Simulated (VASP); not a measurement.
# HfN (F-43m) in VASP: single point with PBEsol

Aim: the single point of HfN with PBEsol.

All numbers are computed with VASP 6.6.1; they aren't measurements. Logs are shortened: lines on timing, memory, paths and dates and some standing lists are left out, and cuts for length are marked.

## 1. The cell of the first run

The structure is cubic, space group F-43m (No. 216). The conventional cell has a = 4.910 Å, b = 4.910 Å, c = 4.910 Å, α = 90.00°, β = 90.00°, γ = 90.00°. Hf (site symmetry -43m) has 4 N at 2.13 Å within 2.8 Å. N (site symmetry -43m) has 4 Hf at 2.13 Å within 2.8 Å.

## 2. Single point, PBEsol

POSCAR

```
HfN
1.0
    0.0000000000      2.4548220000      2.4548220000
    2.4548220000      0.0000000000      2.4548220000
    2.4548220000      2.4548220000      0.0000000000
Hf N
1 1
Direct
    0.0000000000      0.0000000000      0.0000000000
    0.7500000000      0.7500000000      0.7500000000
```

INCAR.step1

```
  ALGO = Normal
  EDIFF = 1E-6
  ENCUT = 520
  GGA = PS
  GGA_COMPAT = False
  ISIF = 2
  ISMEAR = -1
  LASPH = True
  LCHARG = True
  LMAXMIX = 4
  LORBIT = 11
  LREAL = False
  LWAVE = False
  NBANDS = 14
  NEDOS = 2001
  NELM = 120
  PREC = Accurate
  SIGMA = 0.1
```

KPOINTS.step1

```
k-points
0
Gamma
  9 9 9
```

INCAR.step2

```
  ALGO = Normal
  EDIFF = 1E-6
  ENCUT = 520
  GGA = PS
  GGA_COMPAT = False
  ICHARG = 11
  ISIF = 2
  ISMEAR = -5
  LASPH = True
  LCHARG = False
  LMAXMIX = 4
  LORBIT = 10
  LREAL = False
  LWAVE = False
  NBANDS = 14
  NEDOS = 1001
  NELM = 120
  PREC = Accurate
  SIGMA = 0.1
```

KPOINTS.step2

```
k-points
0
Gamma
  14 14 14
```

Potentials or basis: VASP PAW PBE potentials, release 64 (Hf_pv, N).

Run with:

```console
$ cat potpaw_PBE.64/Hf_pv/POTCAR potpaw_PBE.64/N/POTCAR > POTCAR
$ cp INCAR.step1 INCAR
$ cp KPOINTS.step1 KPOINTS
$ mpirun -np 1 vasp_std > vasp.out
$ cp INCAR.step2 INCAR
$ cp KPOINTS.step2 KPOINTS
$ mpirun -np 1 vasp_std > vasp.out
```

OUTCAR:

```text
EDIFF = 1E-6
   ENCUT = 520
   GGA = PS
   ICHARG = 11
   ISIF = 2
   ISMEAR = -5
   LASPH = True
   LORBIT = 10
   LREAL = False
   NELM = 120
   PREC = Accurate

 ion  position               nearest neighbor table
   1  0.000  0.000  0.000-   2 2.13   2 2.13   2 2.13   2 2.13
   2  0.750  0.750  0.750-   1 2.13   1 2.13   1 2.13   1 2.13

  LATTYP: Found a face centered cubic cell.
 ALAT       =     4.9096440000

  Lattice vectors:

 A1 = (   0.0000000000,   2.4548220000,   2.4548220000)
 A2 = (   2.4548220000,   0.0000000000,   2.4548220000)
 A3 = (   2.4548220000,   2.4548220000,   0.0000000000)

Analysis of symmetry for initial positions (statically):
=====================================================================
 Subroutine PRICEL returns:
 Original cell was already a primitive cell.

 Routine SETGRP: Setting up the symmetry group for a
 face centered cubic supercell.

 Subroutine GETGRP returns: Found 24 space group operations
 (whereof 24 operations were pure point group operations)
 out of a pool of 48 trial point group operations.

The static configuration has the point symmetry T_d .

Analysis of symmetry for dynamics (positions and initial velocities):
=====================================================================
 Subroutine PRICEL returns:
 Original cell was already a primitive cell.

 Routine SETGRP: Setting up the symmetry group for a
 face centered cubic supercell.

 Subroutine GETGRP returns: Found 24 space group operations
 (whereof 24 operations were pure point group operations)
 out of a pool of 48 trial point group operations.

The dynamic configuration has the point symmetry T_d .

 Subroutine INISYM returns: Found 24 space group operations
 (whereof 24 operations are pure point group operations),
 and found     1 'primitive' translations

----------------------------------------------------------------------------------------

                                     Primitive cell

  volume of cell :      29.5863

  direct lattice vectors                    reciprocal lattice vectors
     0.000000000  2.454822000  2.454822000    -0.203680756  0.203680756  0.203680756
     2.454822000  0.000000000  2.454822000     0.203680756 -0.203680756  0.203680756
     2.454822000  2.454822000  0.000000000     0.203680756  0.203680756 -0.203680756

  length of vectors
     3.471642566  3.471642566  3.471642566     0.352785417  0.352785417  0.352785417

  position of ions in fractional coordinates (direct lattice)
     0.000000000  0.000000000  0.000000000
     0.750000000  0.750000000  0.750000000

  ion indices of the primitive-cell ions
   primitive index   ion index
                 1           1
                 2           2

----------------------------------------------------------------------------------------

 KPOINTS: k-points

Automatic generation of k-mesh.
 Grid dimensions read from file:
 generate k-points for:   14   14   14

 Generating k-lattice:

  Cartesian coordinates                     Fractional coordinates (reciprocal lattice)
    -0.014548625  0.014548625  0.014548625     0.071428571  0.000000000  0.000000000
     0.014548625 -0.014548625  0.014548625     0.000000000  0.071428571  0.000000000
     0.014548625  0.014548625 -0.014548625     0.000000000  0.000000000  0.071428571

  Length of vectors
     0.025198958  0.025198958  0.025198958

  Shift w.r.t. Gamma in fractional coordinates (k-lattice)
     0.000000000  0.000000000  0.000000000

 TETIRR: Found    389 inequivalent tetrahedra from    16464

 Subroutine IBZKPT returns following result:
 ===========================================

 Found    104 irreducible k-points:

 Following reciprocal coordinates:
            Coordinates               Weight
  0.000000  0.000000  0.000000      1.000000
  0.071429  0.000000  0.000000      8.000000
  0.142857  0.000000  0.000000      8.000000
  0.214286  0.000000  0.000000      8.000000
  0.285714  0.000000  0.000000      8.000000
  0.357143  0.000000  0.000000      8.000000
[... 16 lines left out ...]
  0.214286  0.142857  0.000000     24.000000
  0.285714  0.142857  0.000000     24.000000
 [... further k-points ...]
   k-points           NKPTS =    104   k-points in BZ     NKDIM =    104   number of bands    NBANDS=     14
   number of dos      NEDOS =   1001   number of ions     NIONS =      2
   total plane-waves  NPLWV =  21952
   dimension x,y,z NGX =    28 NGY =   28 NGZ =   28
   dimension x,y,z NGXF=    56 NGYF=   56 NGZF=   56
   ions per type =               1   1
   NGX,Y,Z   is equivalent  to a cutoff of  13.41, 13.41, 13.41 a.u.
   NGXF,Y,Z  is equivalent  to a cutoff of  26.82, 26.82, 26.82 a.u.
 SYSTEM =  unknown system
   PREC   = accura    normal or accurate (medium, high low for compatibility)
   ISTART =      0    job   : 0-new  1-cont  2-samecut
   ICHARG =     11    charge: 1-file 2-atom 10-const
   ISPIN  =      1    spin polarized calculation?
   LNONCOLLINEAR =      F non collinear calculations
   LSORBIT =      F    spin-orbit coupling
   LASPH  =      T    aspherical Exc in radial PAW
   ENCUT  =  520.0 eV  38.22 Ry    6.18 a.u.   6.45  6.45  6.45*2*pi/ulx,y,z
   NELM   =    120;   NELMIN=  2; NELMDL=  0     # of ELM steps
   EDIFF  = 0.1E-05   stopping-criterion for ELM
   LREAL  =      F    real-space projection
   EDIFFG = 0.1E-04   stopping-criterion for IOM
   NSW    =      0    number of steps for IOM
   IBRION =     -1    ionic relax: 0-MD 1-quasi-New 2-CG
   NFREE  =      0    steps in history (QN), initial steepest desc. (CG)
   ISIF   =      2    stress and relaxation
   ISYM   =      2    0-nonsym 1-usesym 2-fastsym
   POTIM  = 0.5000    time-step for ionic-motion
   TEBEG  =    0.0;   TEEND  =   0.0 temperature during run
   PSTRESS=    0.0 pullay stress
   NELECT =      15.0000    total number of electrons
   NUPDOWN=      -1.0000    fix difference up-down
   EMIN   =  10.00;   EMAX   =-10.00  energy-range for DOS
   EFERMI =   0.00;   METHOD = LEGACY
   ISMEAR =    -5;   SIGMA  =   0.10  broadening in eV -4-tet -1-fermi 0-gaus
   EFERMI_NEDOS =   21; number of points for ismear=-14 and -15
   IALGO  =     38    algorithm
   IMIX   =      4    mixing-type and parameters
     AMIX     =   0.40;   BMIX     =  1.00
     AMIX_MAG =   1.60;   BMIX_MAG =  1.00
  volume/ion in A,a.u.               =      14.79        99.83
  Fermi-wavevector in a.u.,A,eV,Ry     =   1.305395  2.466839 23.185087  1.704056
  Thomas-Fermi vector in A             =   2.436267
   LORBIT       =     10    0 simple, 1 ext, 2 COOP (PROOUT), +10 PAW based schemes
   GGA     = PS    functional components
   LHFCALC =     F    Hartree Fock is set to
   AEXX    =    0.0000 exact exchange contribution
   IVDW    =     0    specifies the selected vdW correction
   LEPSILON=     F    determine dielectric tensor
   LRPA    =     F    only Hartree local field effects (RPA)
 non-spin polarized calculation
 Fermi weights with tetrahedron method with Bloechl corrections
  energy-cutoff  :      520.00
  volume of cell :       29.59
 maximum number of plane-waves:       821
 NGX is ok and might be reduce to    28

 number of electron      15.0000001 magnetization

 Free energy of the ion-electron system (eV)
  ---------------------------------------------------
  ext. energy  EPLUGINS =         0.00000000
  ---------------------------------------------------
  free energy    TOTEN  =       -22.25212402 eV

  energy without entropy =      -22.25212402  energy(sigma->0) =      -22.25212402

 E-fermi :   5.6209     XC(G=0): -11.3973

 val. band max:        5.5606412010   @ k =   0.5000   0.2143   0.0000
 cond. band min:       5.5769907417   @ k =  -0.0714   0.0714   0.0000
 fundamental gap:      0.0163495408
 Fermi energy:         5.6209301847

 k-point     1 :       0.0000    0.0000    0.0000
  band No.  band energies     occupation
      1     -25.4563      2.00000
      2     -25.4563      2.00000
      3     -25.4563      2.00000
      4     -10.4986      2.00000
      5       0.1488      2.00000
      6       0.1488      2.00000
      7       0.1488      2.00000
      8       4.8695      2.00000
      9       7.8036      0.00000
     10       7.8036      0.00000
     11      12.1870      0.00000
     12      12.1870      0.00000
     13      12.1870      0.00000
     14      17.9077      0.00000

 k-point     2 :       0.0714    0.0000    0.0000
  band No.  band energies     occupation
      1     -25.4810      2.00000
      2     -25.4595      2.00000
      3     -25.4595      2.00000
      4     -10.4368      2.00000
      5       0.0278      2.00000
      6       0.1865      2.00000
      7       0.1865      2.00000
      8       5.1543      2.23526
      9       7.7137      0.00000
     10       7.7137      0.00000
     11      12.0447      0.00000
     12      12.3148      0.00000
     13      12.3148      0.00000
     14      17.8696      0.00000
[... 343 lines left out ...]
      1     -25.6149      2.00000
      2     -25.5019      2.00000
      3     -25.4992      2.00000
      4     -10.0097      2.00000
      5      -0.6532      2.00000
      6       0.5498      2.00000
      7       0.5701      2.00000
      8       6.2216     -0.01984
      9       7.0280      0.00000
     10       8.1725      0.00000
     11      11.8367      0.00000
     12      12.2611      0.00000
     13      12.6251      0.00000
     14      16.2360      0.00000

 k-point    24 :       0.2857    0.1429    0.0000
  band No.  band energies     occupation
      1     -25.7008      2.00000
      2     -25.5174      2.00000
      3     -25.5147      2.00000
      4      -9.7874      2.00000
      5      -0.7328      2.00000
      6       0.6568      2.00000
      7       0.7293      2.00000
      8       6.1073     -0.07239
      9       7.6370      0.00000
     10       8.2464      0.00000
     11      11.3313      0.00000
     12      12.0610      0.00000
     13      12.7432      0.00000
     14      15.0636      0.00000

 [... further k-points ...]

------------------------ aborting loop because EDIFF is reached ----------------------------------------

  FORCE on cell =-STRESS in cart. coord.  units (eV):
  Direction    XX          YY          ZZ          XY          YZ          ZX
  --------------------------------------------------------------------------------------
  -------------------------------------------------------------------------------------
  Total       -1.0890577     -1.0890577     -1.0890577      0.0000000      0.0000000     -0.0000000
  in kB      -58.9754788    -58.9754788    -58.9754788      0.0000000      0.0000000     -0.0000000
  external PRESSURE =     -58.9754788 kB  Pullay stress =       0.0000000 kB

 VOLUME and BASIS-vectors are now :
 -----------------------------------------------------------------------------
  energy-cutoff  :      520.00
  volume of cell :       29.59
      direct lattice vectors                 reciprocal lattice vectors
     0.000000000  2.454822000  2.454822000    -0.203680756  0.203680756  0.203680756
     2.454822000  0.000000000  2.454822000     0.203680756 -0.203680756  0.203680756
     2.454822000  2.454822000  0.000000000     0.203680756  0.203680756 -0.203680756

 POSITION                                       TOTAL-FORCE (eV/Angst)
 -----------------------------------------------------------------------------------
      0.00000      0.00000      0.00000         0.000000     -0.000000     -0.000000
      3.68223      3.68223      3.68223        -0.000000      0.000000      0.000000
 -----------------------------------------------------------------------------------
    total drift:                                0.000000      0.000000      0.000000

  FREE ENERGIE OF THE ION-ELECTRON SYSTEM (eV)
  ---------------------------------------------------
  free  energy   TOTEN  =       -22.2521240247 eV

  energy  without entropy=      -22.2521240247  energy(sigma->0) =      -22.25212402

 total charge

# of ion       s       p       d       tot
------------------------------------------
    1        0.323   6.580   1.670   8.573
    2        1.247   2.489   0.000   3.736
--------------------------------------------------
tot          1.570   9.069   1.670  12.309
```

Wall time 26 s (1 thread of Intel Xeon 8481C, shared host); peak memory 0.18 GiB.

Results:

* Valence electrons inside the program's atomic spheres: Hf 8.57; N 3.74

Levels at points of the mesh, in eV from the Fermi level:
```
           k point  band 4  band 5  band 6  band 7  band 8  band 9  band 10  band 11
(0.00, 0.00, 0.00)  -16.12   -5.47   -5.47   -5.47   -0.75    2.18     2.18     6.57
(0.50, 0.00, 0.00)  -15.02   -5.75   -4.88   -4.88    1.52    2.68     2.68     4.16
(0.50, 0.50, 0.00)  -14.64   -6.94   -3.62   -3.62   -1.16    2.12     3.98     4.63
```

Caveat: the PAW data sets were made with another functional, which shifts forces and pressure a little; spin-orbit coupling is left out, which moves the levels of the heavy elements; an odd number of electrons without spin polarisation forces a metal; a magnetic or distorted state may lie lower.
